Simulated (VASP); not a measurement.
# Ga (Pm-3n) in VASP: single point with BLYP

Aim: the single point of Ga with BLYP.

Program: VASP 6.6.1. These are calculated values, not measurements. Logs are shortened: lines on timing, memory, paths and dates and some standing lists are left out, and cuts for length are marked.

## Step 1: The cell of the first run

It takes space group Pm-3n (No. 223, cubic). The conventional cell has a = 5.621 Å, b = 5.621 Å, c = 5.621 Å, α = 90.00°, β = 90.00°, γ = 90.00°. Ga (site symmetry m-3) has 12 Ga at 3.14 Å within 4.1 Å. Within 3.7 Å of Ga (site symmetry -4m2) lie 14 Ga at 2.81 to 3.44 Å.

## Step 2: Single point, BLYP

File INCAR:

```
  AGGAC = 1.0
  AGGAX = 1.0
  ALDAC = 0.0
  ALDAX = 1.0
  ALGO = Normal
  EDIFF = 1E-6
  ENCUT = 520
  GGA = B5
  ISIF = 2
  ISMEAR = -1
  LASPH = True
  LCHARG = False
  LREAL = False
  LWAVE = False
  NBANDS = 62
  NELM = 80
  PREC = Accurate
  SIGMA = 0.1
```

File KPOINTS:

```
k-points
0
Gamma
  6 6 6
```

File POSCAR:

```
Ga
1.0
    5.6211786538      0.0000000000      0.0000000000
    0.0000000000      5.6211786538      0.0000000000
    0.0000000000      0.0000000000      5.6211786538
Ga
8
Direct
    0.0000000000      1.0000000000      1.0000000000
    0.5000000000      0.5000000000      0.5000000000
    0.2500000000      0.0000000000      0.5000000000
    0.7500000000      0.0000000000      0.5000000000
    0.5000000000      0.2500000000      1.0000000000
    0.5000000000      0.7500000000      1.0000000000
    1.0000000000      0.5000000000      0.2500000000
    1.0000000000      0.5000000000      0.7500000000
```

Potentials or basis: VASP PAW PBE potentials, release 64 (Ga_d).

The run is started by

```sh
cat potpaw_PBE.64/Ga_d/POTCAR > POTCAR
mpirun -np 1 vasp_std > vasp.out
```

OUTCAR:

```text
EDIFF = 1E-6
   ENCUT = 520
   GGA = B5
   ISIF = 2
   ISMEAR = -1
   LASPH = True
   LREAL = False
   NELM = 80
   PREC = Accurate

 ion  position               nearest neighbor table
   1  0.000  0.000  0.000-
   2  0.500  0.500  0.500-
   3  0.250  0.000  0.500-   4 2.81   4 2.81
   4  0.750  0.000  0.500-   3 2.81   3 2.81
   5  0.500  0.250  0.000-   6 2.81   6 2.81
   6  0.500  0.750  0.000-   5 2.81   5 2.81
   7  0.000  0.500  0.250-   8 2.81   8 2.81
   8  0.000  0.500  0.750-   7 2.81   7 2.81

  LATTYP: Found a simple cubic cell.
 ALAT       =     5.6211786538

  Lattice vectors:

 A1 = (   5.6211786538,   0.0000000000,   0.0000000000)
 A2 = (   0.0000000000,   5.6211786538,   0.0000000000)
 A3 = (   0.0000000000,   0.0000000000,   5.6211786538)

Analysis of symmetry for initial positions (statically):
=====================================================================
 Subroutine PRICEL returns:
 Original cell was already a primitive cell.

 Routine SETGRP: Setting up the symmetry group for a
 simple cubic supercell.

 Subroutine GETGRP returns: Found 48 space group operations
 (whereof 24 operations were pure point group operations)
 out of a pool of 48 trial point group operations.

The static configuration has the point symmetry T_h .
 The point group associated with its full space group is O_h .

Analysis of symmetry for dynamics (positions and initial velocities):
=====================================================================
 Subroutine PRICEL returns:
 Original cell was already a primitive cell.

 Routine SETGRP: Setting up the symmetry group for a
 simple cubic supercell.

 Subroutine GETGRP returns: Found 48 space group operations
 (whereof 24 operations were pure point group operations)
 out of a pool of 48 trial point group operations.

The dynamic configuration has the point symmetry T_h .
 The point group associated with its full space group is O_h .

 Subroutine INISYM returns: Found 48 space group operations
 (whereof 24 operations are pure point group operations),
 and found     1 'primitive' translations

----------------------------------------------------------------------------------------

[... 93 lines left out ...]
   ISPIN  =      1    spin polarized calculation?
   LNONCOLLINEAR =      F non collinear calculations
   LSORBIT =      F    spin-orbit coupling
   LASPH  =      T    aspherical Exc in radial PAW
   ENCUT  =  520.0 eV  38.22 Ry    6.18 a.u.  10.45 10.45 10.45*2*pi/ulx,y,z
   NELM   =     80;   NELMIN=  2; NELMDL= -5     # of ELM steps
   EDIFF  = 0.1E-05   stopping-criterion for ELM
   LREAL  =      F    real-space projection
[... 7 lines left out ...]
   TEBEG  =    0.0;   TEEND  =   0.0 temperature during run
   PSTRESS=    0.0 pullay stress
   NELECT =     104.0000    total number of electrons
   NUPDOWN=      -1.0000    fix difference up-down
   EMIN   =  10.00;   EMAX   =-10.00  energy-range for DOS
   EFERMI =   0.00;   METHOD = LEGACY
   ISMEAR =    -1;   SIGMA  =   0.10  broadening in eV -4-tet -1-fermi 0-gaus
   EFERMI_NEDOS =   21; number of points for ismear=-14 and -15
   IALGO  =     38    algorithm
   IMIX   =      4    mixing-type and parameters
     AMIX     =   0.40;   BMIX     =  1.00
     AMIX_MAG =   1.60;   BMIX_MAG =  1.00
  volume/ion in A,a.u.               =      22.20       149.83
  Fermi-wavevector in a.u.,A,eV,Ry     =   1.369594  2.588158 25.521647  1.875788
  Thomas-Fermi vector in A             =   2.495456
   LORBIT       =      0    0 simple, 1 ext, 2 COOP (PROOUT), +10 PAW based schemes
   GGA     = B5    functional components
   LHFCALC =     F    Hartree Fock is set to
   AEXX    =    0.0000 exact exchange contribution
   IVDW    =     0    specifies the selected vdW correction
   LEPSILON=     F    determine dielectric tensor
   LRPA    =     F    only Hartree local field effects (RPA)
 non-spin polarized calculation
  energy-cutoff  :      520.00
  volume of cell :      177.62
 maximum number of plane-waves:      4801
 NGX is ok and might be reduce to    42

 number of electron     104.0000013 magnetization

 Free energy of the ion-electron system (eV)
  ---------------------------------------------------
  ext. energy  EPLUGINS =         0.00000000
  ---------------------------------------------------
  free energy    TOTEN  =       -16.83981927 eV

  energy without entropy =      -16.69510317  energy(sigma->0) =      -16.76746122

 E-fermi :   4.5604     XC(G=0):  -9.6664

 val. band max:        4.5249274793   @ k =   0.5000   0.3333   0.1667
 cond. band min:       4.6075360890   @ k =   0.1667   0.0000   0.0000
 fundamental gap:      0.0826086097
 Fermi energy:         4.5603712570

 k-point     1 :       0.0000    0.0000    0.0000
  band No.  band energies     occupation
      1     -10.4375      2.00000
      2     -10.4369      2.00000
      3     -10.4369      2.00000
      4     -10.3523      2.00000
      5     -10.3523      2.00000
      6     -10.3523      2.00000
[... 1289 lines left out ...]
     61       8.4543      0.00000
     62       8.4543      0.00000

------------------------ aborting loop because EDIFF is reached ----------------------------------------

  FORCE on cell =-STRESS in cart. coord.  units (eV):
  Direction    XX          YY          ZZ          XY          YZ          ZX
  --------------------------------------------------------------------------------------
  -------------------------------------------------------------------------------------
  Total       -0.1052108     -0.1052108     -0.1052108     -0.0000000      0.0000000      0.0000000
  in kB       -0.9490491     -0.9490491     -0.9490491     -0.0000000      0.0000000      0.0000000
  external PRESSURE =      -0.9490491 kB  Pullay stress =       0.0000000 kB

 VOLUME and BASIS-vectors are now :
 -----------------------------------------------------------------------------
  energy-cutoff  :      520.00
  volume of cell :      177.62
      direct lattice vectors                 reciprocal lattice vectors
     5.621178654  0.000000000  0.000000000     0.177898633  0.000000000  0.000000000
     0.000000000  5.621178654  0.000000000     0.000000000  0.177898633  0.000000000
     0.000000000  0.000000000  5.621178654     0.000000000  0.000000000  0.177898633

 POSITION                                       TOTAL-FORCE (eV/Angst)
 -----------------------------------------------------------------------------------
      0.00000      0.00000      0.00000         0.000000      0.000000     -0.000000
      2.81059      2.81059      2.81059         0.000000      0.000000     -0.000000
      1.40529      0.00000      2.81059         0.000000     -0.000000      0.000000
      4.21588      0.00000      2.81059        -0.000000     -0.000000     -0.000000
      2.81059      1.40529      0.00000         0.000000     -0.000000      0.000000
      2.81059      4.21588      0.00000         0.000000      0.000000     -0.000000
      0.00000      2.81059      1.40529        -0.000000     -0.000000     -0.000000
      0.00000      2.81059      4.21588        -0.000000      0.000000      0.000000
 -----------------------------------------------------------------------------------
    total drift:                                0.000000     -0.000000     -0.000000

  FREE ENERGIE OF THE ION-ELECTRON SYSTEM (eV)
  ---------------------------------------------------
  free  energy   TOTEN  =       -16.8398192730 eV

  energy  without entropy=      -16.6951031683  energy(sigma->0) =      -16.76746122
```

Wall time 3.5 min (1 thread of AMD EPYC 7R13 (Zen 3), shared host); peak memory 0.31 GiB.

Results:

| Item | Value |
| --- | --- |
| Free energy | -16.8398 eV |
| Pressure | -0.1 GPa |
| Band gap on the k mesh | zero (bands 52 and 53 overlap by 2.95 eV) |

Caveat: the PAW data sets were made with another functional, which shifts forces and pressure a little.

The gap in the log of VASP goes by the Fermi energy; the results here count the filled bands.